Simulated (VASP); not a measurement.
# LaGa11O17 (a cell with a defect) in VASP: further runs

Runs on LaGa11O17 (a cell with a defect). Level: PBE. Tasks: single point.

Program: VASP 6.6.1. These are calculated values, not measurements. Logs are shortened: lines on timing, memory, paths and dates and some standing lists are left out, and cuts for length are marked.

## (1) The cell of the first run

The cell holds a defect, 29 atoms: a = 9.250 Å, b = 5.877 Å, c = 6.416 Å, α = 103.29°, β = 103.90°, γ = 90.00°.

## (2) Single point, PBE

File INCAR:

```
ALGO = Normal ; EDIFF = 1E-6
ENCUT = 520 ; GGA = PE
GGA_COMPAT = F ; ISIF = 2
ISMEAR = -1 ; LASPH = T
LCHARG = F ; LMAXMIX = 6
LREAL = F ; LWAVE = F
NBANDS = 148 ; NELM = 200
PREC = Accurate ; SIGMA = 0.01
```

File KPOINTS:

```
k-points
0
Gamma
  1 1 1
```

File POSCAR:

```
LaGa11O17
1.0
    0.0000000000      9.2496621800      0.0000000000
   -1.3977182400      0.0000000000      5.7085775500
    6.2279771500     -1.5416103600      0.0067278600
Ga O La
11 17 1
Direct
    0.1076073725      0.6843338075      0.6838165080
    0.2182472660      0.2933508893      0.3213729943
    0.2946360101      0.2299456293      0.8326702622
    0.0274366745      0.7821940614      0.1737581064
    0.5516281482      0.2989884901      0.3201354848
    0.6532310297      0.2257257540      0.8339208229
    0.3801170810      0.7797752060      0.1557739833
    0.7899429727      0.6781597678      0.6895114852
    0.8883711785      0.3136638747      0.3212064478
    0.9732876368      0.2002634035      0.8300471580
    0.6814274081      0.7877623444      0.1882416339
    0.1747491367      0.7338712681      0.0079834099
    0.1639965916      0.2630557687      1.0084991040
    0.2673162559      0.4315640195      0.6466275031
    0.0593917119      0.5691355211      0.3593661486
    0.0469457775      0.0974425332      0.3082670715
    0.2415682806      0.9297864801      0.6675870820
    0.4973854221      0.2250021787      0.9759041887
    0.6147992079      0.4276017373      0.6489093268
    0.3933429844      0.5343937918      0.3097944821
    0.3894960533      0.0866714270      0.3389145055
    0.6528727987      0.9286876589      0.6617716803
    0.8235522519      0.7385154247      0.0133103335
    0.8427581617      0.2797137649      1.0067428009
    0.9423281589      0.4209132226      0.6499523934
    0.7287962870      0.5653310900      0.3609641111
    0.7154522515      0.1070869733      0.2968363681
    0.9498611668      0.8877289445      0.7010458014
    0.4499525631      0.7429315281      0.6794142603
```

Potentials or basis: VASP PAW PBE potentials, release 64 (Ga_d, O, La).

Launch:

```
$ cat potpaw_PBE.64/Ga_d/POTCAR potpaw_PBE.64/O/POTCAR potpaw_PBE.64/La/POTCAR > POTCAR
$ mpirun -np 1 vasp_gam > vasp.out
```

OUTCAR:

```text
EDIFF = 1E-6
   ENCUT = 520
   GGA = PE
   ISIF = 2
   ISMEAR = -1
   LASPH = T
   LREAL = F
   NELM = 200
   PREC = Accurate

 ion  position               nearest neighbor table
   1  0.108  0.684  0.684-  28 1.89  17 1.94  15 1.97  12 1.97  14 2.11  25 2.11  29 3.19
   2  0.218  0.293  0.321-  13 1.91  16 1.93  21 1.99  14 2.00  20 2.18  15 2.20
   3  0.295  0.230  0.833-  13 1.82  17 1.83  14 1.84  18 1.88  29 3.26
   4  0.027  0.782  0.174-  16 1.84  15 1.89  12 1.90  23 1.90
   5  0.552  0.299  0.320-  27 1.90  21 1.99  19 2.01  20 2.01  18 2.08  26 2.19
   6  0.653  0.226  0.834-  24 1.82  22 1.84  19 1.84  18 1.88  29 3.22
   7  0.380  0.780  0.156-  12 1.90  21 1.90  20 1.92  11 2.74  29 3.23
   8  0.790  0.678  0.690-  28 1.90  22 1.95  23 1.97  26 2.00  25 2.08  19 2.12  29 3.15
   9  0.888  0.314  0.321-  24 1.92  16 1.95  27 1.96  25 1.99  26 2.11  15 2.11
  10  0.973  0.200  0.830-  28 1.82  24 1.84  13 1.84  25 1.90
  11  0.681  0.788  0.188-  27 1.84  26 1.89  23 1.91   7 2.74
  12  0.175  0.734  0.008-   7 1.90   4 1.90   1 1.97
  13  0.164  0.263  0.008-   3 1.82  10 1.84   2 1.91
  14  0.267  0.432  0.647-   3 1.84   2 2.00   1 2.11  29 2.43
  15  0.059  0.569  0.359-   4 1.89   1 1.97   9 2.11   2 2.20
  16  0.047  0.097  0.308-   4 1.84   2 1.93   9 1.95
  17  0.242  0.930  0.668-   3 1.83   1 1.94  29 2.21
  18  0.497  0.225  0.976-   6 1.88   3 1.88   5 2.08
  19  0.615  0.428  0.649-   6 1.84   5 2.01   8 2.12  29 2.40
  20  0.393  0.534  0.310-   7 1.92   5 2.01   2 2.18  29 2.34
  21  0.389  0.087  0.339-   7 1.90   2 1.99   5 1.99
  22  0.653  0.929  0.662-   6 1.84   8 1.95  29 2.21
  23  0.824  0.739  0.013-   4 1.90  11 1.91   8 1.97
  24  0.843  0.280  0.007-   6 1.82  10 1.84   9 1.92
  25  0.942  0.421  0.650-  10 1.90   9 1.99   8 2.08   1 2.11
  26  0.729  0.565  0.361-  11 1.89   8 2.00   9 2.11   5 2.19
  27  0.715  0.107  0.297-  11 1.84   5 1.90   9 1.96
  28  0.950  0.888  0.701-  10 1.82   1 1.89   8 1.90
  29  0.450  0.743  0.679-  22 2.21  17 2.21  20 2.34  19 2.40  14 2.43   8 3.15   1 3.19   6 3.22
                             7 3.23   3 3.26

  LATTYP: Found a triclinic cell.
 ALAT       =     5.8771994966
 B/A-ratio  =     1.6412011407
 C/A-ratio  =     2.7541529852
 COS(alpha) =     0.0064926560
 COS(beta)  =     0.5439765005
 COS(gamma) =     0.7621873503

  Lattice vectors:

 A1 = (   1.3977182400,   0.0000000000,  -5.7085775500)
 A2 = (   7.6256953900,  -1.5416103600,  -5.7018496900)
 A3 = (  -9.6605178200,  -6.1664414600, -11.4306108200)

Analysis of symmetry for initial positions (statically):
=====================================================================
 Subroutine PRICEL returns:
 Original cell was already a primitive cell.

 Routine SETGRP: Setting up the symmetry group for a
 triclinic supercell.

 Subroutine GETGRP returns: Found  1 space group operations
 (whereof  1 operations were pure point group operations)
 out of a pool of  2 trial point group operations.

The static configuration has the point symmetry C_1 .

Analysis of symmetry for dynamics (positions and initial velocities):
=====================================================================
 Subroutine PRICEL returns:
 Original cell was already a primitive cell.

 Routine SETGRP: Setting up the symmetry group for a
 triclinic supercell.

 Subroutine GETGRP returns: Found  1 space group operations
 (whereof  1 operations were pure point group operations)
 out of a pool of  2 trial point group operations.

The dynamic configuration has the point symmetry C_1 .

 Subroutine INISYM returns: Found  1 space group operations
 (whereof  1 operations are pure point group operations),
 and found     1 'primitive' translations

----------------------------------------------------------------------------------------

                                     Primitive cell

  volume of cell :     328.9392

  direct lattice vectors                    reciprocal lattice vectors
     0.000000000  9.249662180  0.000000000     0.026753887  0.108112056  0.006550563
[... 43 lines left out ...]
   TEBEG  =    0.0;   TEEND  =   0.0 temperature during run
   PSTRESS=    0.0 pullay stress
   NELECT =     256.0000    total number of electrons
   NUPDOWN=      -1.0000    fix difference up-down
   EMIN   =  10.00;   EMAX   =-10.00  energy-range for DOS
   EFERMI =   0.00;   METHOD = LEGACY
   ISMEAR =    -1;   SIGMA  =   0.01  broadening in eV -4-tet -1-fermi 0-gaus
   EFERMI_NEDOS =   21; number of points for ismear=-14 and -15
   IALGO  =     38    algorithm
   IMIX   =      4    mixing-type and parameters
     AMIX     =   0.40;   BMIX     =  1.00
     AMIX_MAG =   1.60;   BMIX_MAG =  1.00
  volume/ion in A,a.u.               =      11.34        76.54
  Fermi-wavevector in a.u.,A,eV,Ry     =   1.505854  2.845652 30.852530  2.267597
  Thomas-Fermi vector in A             =   2.616648
   LORBIT       =      0    0 simple, 1 ext, 2 COOP (PROOUT), +10 PAW based schemes
   GGA     = PE    functional components
   LHFCALC =     F    Hartree Fock is set to
   AEXX    =    0.0000 exact exchange contribution
   IVDW    =     0    specifies the selected vdW correction
   LEPSILON=     F    determine dielectric tensor
   LRPA    =     F    only Hartree local field effects (RPA)
 non-spin polarized calculation
  energy-cutoff  :      520.00
  volume of cell :      328.94
 maximum number of plane-waves:      4413
 NGX is ok and might be reduce to    70
   NGX = 35   NGY = 21   NGZ = 23

 number of electron     256.0000026 magnetization

 Free energy of the ion-electron system (eV)
  ---------------------------------------------------
  ext. energy  EPLUGINS =         0.00000000
  ---------------------------------------------------
  free energy    TOTEN  =      -172.01761416 eV

  energy without entropy =     -172.01761416  energy(sigma->0) =     -172.01761416

 E-fermi :   4.4358     XC(G=0): -11.3579

 val. band max:        4.1397746726   @ k =   0.0000   0.0000   0.0000
 cond. band min:       7.1043144419   @ k =   0.0000   0.0000   0.0000
 fundamental gap:      2.9645397693
 Fermi energy:         4.4357859810

 k-point     1 :       0.0000    0.0000    0.0000
  band No.  band energies     occupation
      1     -25.5096      2.00000
      2     -14.5381      2.00000
      3     -14.2649      2.00000
      4     -13.8921      2.00000
      5     -13.7845      2.00000
      6     -13.6729      2.00000
[... 132 lines left out ...]
    139       9.9578      0.00000
    140       9.9714      0.00000
 [bands above 140 left out]

------------------------ aborting loop because EDIFF is reached ----------------------------------------

  FORCE on cell =-STRESS in cart. coord.  units (eV):
  Direction    XX          YY          ZZ          XY          YZ          ZX
  --------------------------------------------------------------------------------------
  -------------------------------------------------------------------------------------
  Total       13.7647236     16.2867659     21.4669254     -0.3809350     -0.1392299     -1.8748351
  in kB       67.0443889     79.3286007    104.5598106     -1.8554354     -0.6781525     -9.1318342
  external PRESSURE =      83.6442667 kB  Pullay stress =       0.0000000 kB

 VOLUME and BASIS-vectors are now :
 -----------------------------------------------------------------------------
  energy-cutoff  :      520.00
  volume of cell :      328.94
      direct lattice vectors                 reciprocal lattice vectors
     0.000000000  9.249662180  0.000000000     0.026753887  0.108112056  0.006550563
    -1.397718240  0.000000000  5.708577550    -0.000189185  0.000000000  0.175128666
     6.227977150 -1.541610360  0.006727860     0.160523321  0.000000000  0.039303377

 POSITION                                       TOTAL-FORCE (eV/Angst)
 -----------------------------------------------------------------------------------
      3.30229     -0.05885      3.91117         0.008047      0.006061      0.002362
      1.59148      1.52328      1.67678        -0.005319     -0.002225      0.008711
      4.86445      1.44163      1.31826        -0.001545     -0.005409      0.003643
     -0.01113     -0.01409      4.46638         0.007809     -0.001001      0.005462
      1.57589      4.60885      1.70895        -0.002764      0.008339      0.001548
      4.87814      4.75659      1.29418        -0.002023      0.010776      0.007812
[... 21 lines left out ...]
      3.12530      7.70516      5.07239        -0.006337      0.001230      0.026588
      3.19297      3.11452      4.24565        -0.011804      0.002910      0.009460
 -----------------------------------------------------------------------------------
    total drift:                                0.003960     -0.000810      0.001574

  FREE ENERGIE OF THE ION-ELECTRON SYSTEM (eV)
  ---------------------------------------------------
  free  energy   TOTEN  =      -172.0176141560 eV

  energy  without entropy=     -172.0176141560  energy(sigma->0) =     -172.01761416
```

It took 2.2 min on 1 thread of Intel Xeon (Emerald Rapids), shared host; peak memory 0.4 GiB.

What came out:

* Free energy: -172.0176 eV
* Pressure: 8.4 GPa
* Largest force: 0.057 eV/Å

Forces on the atoms (eV/Å):
```
Ga   0.008  0.006  0.002
Ga  -0.005 -0.002  0.009
Ga  -0.002 -0.005  0.004
Ga   0.008 -0.001  0.005
Ga  -0.003  0.008  0.002
Ga  -0.002  0.011  0.008
Ga  -0.026  0.048  0.001
Ga   0.010 -0.010 -0.003
Ga  -0.009  0.002 -0.007
Ga  -0.007 -0.008 -0.018
Ga  -0.014 -0.041  0.003
O   -0.006  0.001 -0.009
O    0.008  0.007  0.008
O    0.005  0.028  0.034
O   -0.006  0.012 -0.008
O    0.011 -0.005 -0.014
O   -0.011  0.047 -0.020
O    0.013 -0.001 -0.004
O    0.005 -0.032  0.032
O    0.022 -0.014  0.010
O    0.028 -0.006 -0.015
O   -0.015 -0.050 -0.024
O   -0.012 -0.005 -0.008
O    0.011 -0.002  0.011
O    0.011  0.004 -0.008
O   -0.007 -0.002 -0.010
O    0.001  0.005 -0.017
O   -0.006  0.001  0.027
La  -0.012  0.003  0.009
```

Stress tensor (GPa, compression positive):
```
 6.70 -0.19 -0.91
-0.19  7.93 -0.07
-0.91 -0.07 10.46
```

Levels at points of the mesh, in eV from the Fermi level:
| k point | band 124 | band 125 | band 126 | band 127 | band 128 | band 129 | band 130 | band 131 | band 132 | band 133 |
| --- | --- | --- | --- | --- | --- | --- | --- | --- | --- | --- |
| (0.00, 0.00, 0.00) | -0.73 | -0.53 | -0.39 | -0.33 | -0.30 | 2.67 | 3.16 | 4.60 | 4.85 | 4.99 |

Caveat: the k points lie up to 1.10 Å⁻¹ apart, too coarse for converged energies, forces and pressures; spin-orbit coupling is left out, which moves the levels of the heavy elements.

## (3) Single point, PBE

File INCAR:

```
ALGO     = Normal         # electronic algorithm
EDIFF    = 1E-6           # SCF threshold, eV
ENCUT    = 520            # plane-wave cutoff, eV
GGA      = PE             # functional
GGA_COMPAT= F            
ISIF     = 2              # what is computed and relaxed
ISMEAR   = -1             # smearing method
LASPH    = T              # aspherical terms in the spheres
LCHARG   = F              # write CHGCAR
LMAXMIX  = 6              # l up to which the mixer works
LREAL    = F              # projectors in reciprocal space
LWAVE    = F              # write WAVECAR
NBANDS   = 148            # bands
NELM     = 200            # most SCF steps
PREC     = Accurate       # precision mode
SIGMA    = 0.01           # smearing width, eV
```

KPOINTS is that of step 2.

File POSCAR:

```
LaGa11O17
1.0
    0.0000000000      9.2496621800      0.0000000000
   -1.3977182400      0.0000000000      5.7085775500
    6.2279771500     -1.5416103600      0.0067278600
Ga O La
11 17 1
Direct
    0.0871445378      0.6105180576      0.6885284133
    0.2010976685      0.2314343712      0.3528527785
    0.3439600059      0.2586472369      0.9257312321
   -0.0056030780      0.7322895428      0.1772266378
    0.5905314373      0.3877516686      0.2859051241
    0.6764694958      0.2648642260      0.8001096407
    0.3251639356      0.7845079665      0.1451330139
    0.7818623943      0.7237288387      0.6728438300
    0.8867939130      0.2843003805      0.3099396130
    1.0006781401      0.1812902254      0.8360295051
    0.6587370060      0.8078256162      0.1432584894
    0.1323455012      0.6642405556      0.0019733759
    0.1846978497      0.1731902206      1.0330468426
    0.2585018477      0.4052608370      0.6798720294
    0.0764214819      0.5333678800      0.3721977391
    0.0228168081      0.0489547528      0.3197148774
    0.4305476238      0.9256816619      0.9907231505
    0.5447172816      0.3930862353      0.9683230455
    0.6184350494      0.4595892544      0.6022866163
    0.3923387003      0.4982526477      0.2436318852
    0.3270840455     -0.0137332894      0.4143290299
    0.6368087085      0.9529200270      0.6699198797
    0.8055253506      0.7340840505     -0.0174989937
    0.8624058915      0.2785181227      0.9999758686
    0.9287371174      0.3798943316      0.6367176920
    0.7567469172      0.6153023425      0.3504623178
    0.6991412404      0.1244104245      0.2726637685
    0.9681124045      0.8716391466      0.6864495214
    0.4264956888      0.7251478767      0.6327584895
```

Potentials or basis: VASP PAW PBE potentials, release 64 (Ga_d, O, La).

Launch:

```
$ cat potpaw_PBE.64/Ga_d/POTCAR potpaw_PBE.64/O/POTCAR potpaw_PBE.64/La/POTCAR > POTCAR
$ mpirun -np 1 vasp_gam > vasp.out
```

Wall time 2.3 min (1 thread of Intel Xeon 8481C, shared host); peak memory 0.38 GiB.

Results (log left out):

| Item | Value |
| --- | --- |
| Free energy | -171.4529 eV |
| Pressure | 12.2 GPa |
| Largest force | 0.076 eV/Å |

Forces on the atoms (eV/Å):
```
Ga   0.012  0.021  0.031
Ga  -0.003  0.025  0.021
Ga  -0.027  0.008 -0.042
Ga   0.015 -0.012 -0.007
Ga   0.002 -0.019 -0.038
Ga  -0.014  0.010  0.002
Ga  -0.007 -0.001 -0.018
Ga   0.013  0.009 -0.009
Ga  -0.005 -0.013  0.006
Ga  -0.015  0.008 -0.003
Ga  -0.002 -0.043 -0.004
O   -0.005  0.004 -0.012
O    0.016  0.009 -0.005
O   -0.003  0.027  0.024
O   -0.008  0.026  0.005
O    0.012 -0.004 -0.019
O   -0.045  0.025  0.008
O   -0.018  0.010  0.036
O    0.010 -0.046  0.015
O    0.040 -0.034  0.019
O    0.073  0.020 -0.009
O   -0.013 -0.056 -0.021
O   -0.024 -0.002 -0.011
O    0.015  0.000  0.022
O    0.006 -0.041 -0.002
O   -0.005  0.057  0.004
O    0.002 -0.025 -0.018
O   -0.016  0.025  0.020
La  -0.007  0.012  0.007
```

Stress tensor (GPa, compression positive):
```
10.74 -0.92  2.58
-0.92 15.97  0.87
 2.58  0.87  9.92
```

Levels at points of the mesh, in eV from the Fermi level:
```tsv
k point	band 126	band 127	band 128	band 129	band 130	band 131
(0.00, 0.00, 0.00)	-1.82	-1.63	-0.27	2.27	2.76	2.83
```

Caveat: the k points lie up to 1.10 Å⁻¹ apart, too coarse for converged energies, forces and pressures; spin-orbit coupling is left out, which moves the levels of the heavy elements.

## (4) Single point, PBE

File INCAR:

```
SYSTEM = LaGa11O17
ALGO = Normal
EDIFF = 1E-6
ENCUT = 520
GGA = PE
GGA_COMPAT = .False.
ISIF = 2
ISMEAR = -1
LASPH = .True.
LCHARG = .False.
LMAXMIX = 6
LREAL = .False.
LWAVE = .False.
NBANDS = 148
NELM = 200
PREC = Accurate
SIGMA = 0.01
```

File KPOINTS:

```
k-points
0
Gamma
  1 1 1
  0 0 0
```

File POSCAR:

```
LaGa11O17
1.0
    0.0000000000      9.2496621800      0.0000000000
   -1.3977182400      0.0000000000      5.7085775500
    6.2279771500     -1.5416103600      0.0067278600
Ga O La
11 17 1
Direct
    0.0982530280      0.6524319525      0.6815842348
    0.2167912124      0.2555591200      0.3332330215
    0.3073203462      0.1925700818      0.8207296836
    0.0065067996      0.7707896441      0.1736870124
    0.5742411635      0.3518045212      0.2853222729
    0.6633223502      0.2338533687      0.8044027777
    0.3320196431      0.7546013704      0.1857288605
    0.7898992182      0.6927906413      0.6795471489
    0.8924243147      0.3151426795      0.3104366996
    0.9896745482      0.1982290595      0.8285013332
    0.6837609267      0.8186782172      0.1908345918
    0.1442312014      0.6987970114      0.0001588524
    0.1809316151      0.2033800165      1.0122689610
    0.2539483364      0.4251932093      0.6545307097
    0.0632291330      0.5606438333      0.3572012322
    0.0343271453      0.0840257096      0.3165524246
    0.4811186053      0.8167404563      1.0618186088
    0.5138332630      0.2856449728      0.9595207312
    0.6191000373      0.4399877706      0.6212511445
    0.3873696154      0.4831740124      0.3001965301
    0.3286847170     -0.0028276332      0.4360619347
    0.6456027989      0.9292815620      0.6440588481
    0.8101989001      0.7442690135     -0.0027321270
    0.8513013192      0.2782534397      0.9934304123
    0.9366567025      0.4166734261      0.6435083096
    0.7382377695      0.5887505170      0.3475125686
    0.7180578420      0.1316218653      0.2995565393
    0.9574500521      0.8867411466      0.6797700397
    0.4493305315      0.7268489822      0.6778111060
```

Launch:

```
$ cat potpaw_PBE.64/Ga_d/POTCAR potpaw_PBE.64/O/POTCAR potpaw_PBE.64/La/POTCAR > POTCAR
$ mpirun -np 1 vasp_gam > vasp.out
```

It took 2.7 min on 1 thread of Intel Xeon 8481C, shared host; peak memory 0.4 GiB.

It converged, with:

```
Free energy   : -171.9443 eV
Pressure      : 12.1 GPa
Largest force : 0.144 eV/Å
```

Forces on the atoms (eV/Å):
```
Ga  -0.006  0.050  0.075
Ga  -0.047  0.024  0.051
Ga  -0.100 -0.023 -0.101
Ga  -0.001  0.008  0.047
Ga   0.012 -0.045 -0.058
Ga   0.001 -0.013 -0.026
Ga   0.027  0.000 -0.026
Ga   0.023  0.009 -0.024
Ga  -0.016 -0.014  0.018
Ga  -0.031 -0.019  0.007
Ga   0.042  0.025  0.026
O   -0.036  0.020  0.025
O   -0.015  0.008  0.030
O   -0.025  0.026  0.052
O   -0.032  0.027  0.023
O   -0.004  0.009  0.012
O    0.032  0.047 -0.092
O    0.009 -0.045 -0.078
O    0.015 -0.044  0.003
O    0.074 -0.035 -0.007
O    0.087  0.007  0.014
O   -0.031 -0.029 -0.037
O   -0.009 -0.007  0.002
O    0.004 -0.013  0.017
O    0.003 -0.011  0.023
O   -0.004  0.002 -0.010
O    0.028  0.008 -0.016
O   -0.036 -0.003  0.040
La   0.037  0.031  0.011
```

Stress tensor (GPa, compression positive):
```
 8.96 -0.25  0.32
-0.25 15.25  0.05
 0.32  0.05 11.98
```

Levels at points of the mesh, in eV from the Fermi level:
| k point | band 125 | band 126 | band 127 | band 128 | band 129 | band 130 | band 131 | band 132 |
| --- | --- | --- | --- | --- | --- | --- | --- | --- |
| (0.00, 0.00, 0.00) | -1.86 | -1.75 | -1.57 | -0.36 | 1.84 | 2.67 | 3.38 | 3.53 |

Caveat: the k points lie up to 1.10 Å⁻¹ apart, too coarse for converged energies, forces and pressures; spin-orbit coupling is left out, which moves the levels of the heavy elements.

## (5) Summary

| cell | pressure (GPa) | largest force (eV/Å) |
| --- | --- | --- |
| as given, atomic positions A | 8.4 | 0.06 |
| as given, atomic positions B | 12.2 | 0.08 |
| as given, atomic positions C | 12.1 | 0.14 |

Alike in all rows: task single point; level PBE; potentials or basis VASP PAW PBE potentials, release 64 (Ga_d, O, La); no spin polarisation; k mesh 1 × 1 × 1; cutoff (eV) 520; smearing fermi-dirac 0.01 eV.

Caveats: all runs use coarse meshes; spin-orbit coupling is left out, which moves the levels of the heavy elements.

Total energies depend on the potentials used, so only differences within one code and one set of settings carry meaning.
